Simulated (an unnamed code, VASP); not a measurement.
## One calculation of RbNa2, two programs

File INCAR:

```
PREC     = Accurate       # precision mode
ENCUT    = 600            # plane-wave cutoff, eV
EDIFF    = 1E-7           # SCF threshold, eV
ISMEAR   = 0              # smearing method
SIGMA    = 0.1            # smearing width, eV
LREAL    = False          # projectors in reciprocal space
LASPH    = True           # aspherical terms in the spheres
NELM     = 100            # most SCF steps
ALGO     = Fast           # electronic algorithm
ISIF     = 3              # what is computed and relaxed
LWAVE    = False          # write WAVECAR
LCHARG   = False          # write CHGCAR
GGA      = PE             # functional
IBRION   = 2              # ionic algorithm
NSW      = 90             # ionic steps
EDIFFG   = -0.04          # ionic threshold
```

File KPOINTS:

```
regular mesh
0
Gamma
  6 6 4
```

File POSCAR:

```
RbNa2
1.0
    3.3269174300      0.0000000000      0.0000000000
    0.0000000000      3.3269174300      0.0000000000
    0.0000000000      0.0000000000      6.8968310300
Rb Na
1 2
Direct
    0.0000000000      0.0000000000      0.0000000000
    0.5000000000      0.5000000000      0.2843227100
    0.5000000000      0.5000000000      0.7156772900
```

Input for the unnamed code:

```yaml
crystal:
  lattice:
    - [3.32691743, 0.0, 0.0]
    - [0.0, 3.32691743, 0.0]
    - [0.0, 0.0, 6.89683103]
  atoms:
    - { symbol: Rb, position: [0.0, 0.0, 0.0] }
    - { symbol: Na, position: [0.5, 0.5, 0.28432271] }
    - { symbol: Na, position: [0.5, 0.5, 0.71567729] }
basis:
  ecutwfc: 420
kpoints:
  mp_grid: { grid: [6, 6, 4] }
hamiltonian:
  xc: pbe
scf:
  occupations: { method: gaussian, width: 0.1 }
  lower_state_search: "off"
output:
  forces: true
  stress: true
  eigenvalues: true
relax:
  adjacent_minimum: "off"
  f_tol: 0.04
  max_steps: 70
  cell: { stress_tol: 0.4 }
```

Change from the starting cell: species swapped into the Ga2Cu type (P4/mmm, No. 123).

Alike in both runs: task relaxation of cell and atoms; functional PBE; k mesh 6 × 6 × 4; occupations gaussian, width 0.1 eV; no spin polarisation.

|  | VASP | unnamed code |
| --- | --- | --- |
| version | VASP 6.6.1 | unnamed code |
| potentials or method | VASP PAW PBE potentials, release 64 (Rb_sv, Na_pv), cutoff 600 eV | scalar-relativistic, plane waves, PAW |
| valence electrons in the cell | 23 | 27 |

```csv
,VASP,unnamed code,unnamed code less VASP
"gap on the k mesh at the Fermi level, each at its own relaxed structure (eV)",none,none,-
relaxed volume (Å³/atom),56.14,57.15,+1.005
relaxed cell length with the largest relative difference (Å),10.151,9.842,-0.3082
```

A gap of «none» marks a metal or a gap that the smearing closes. VASP's potentials hold 23 valence electrons a cell and the unnamed code's 27, so a difference there can come from the potentials and not from the codes.

Noted on VASP's run: the volume moved by over 15 %.

Time and hardware:

- unnamed code: 82 s of wall time on 1 thread of an Arm Neoverse N1, started by `dft run input.yaml --threads 1 --pin off --max-ram 2560MiB --backend cpu --events-out ev --progress --plain --runs-dir out`.

Each run was timed once on a shared host, so it is rough. The unnamed code's time covers its whole relaxation, of 13 steps. The unnamed code was a development build.
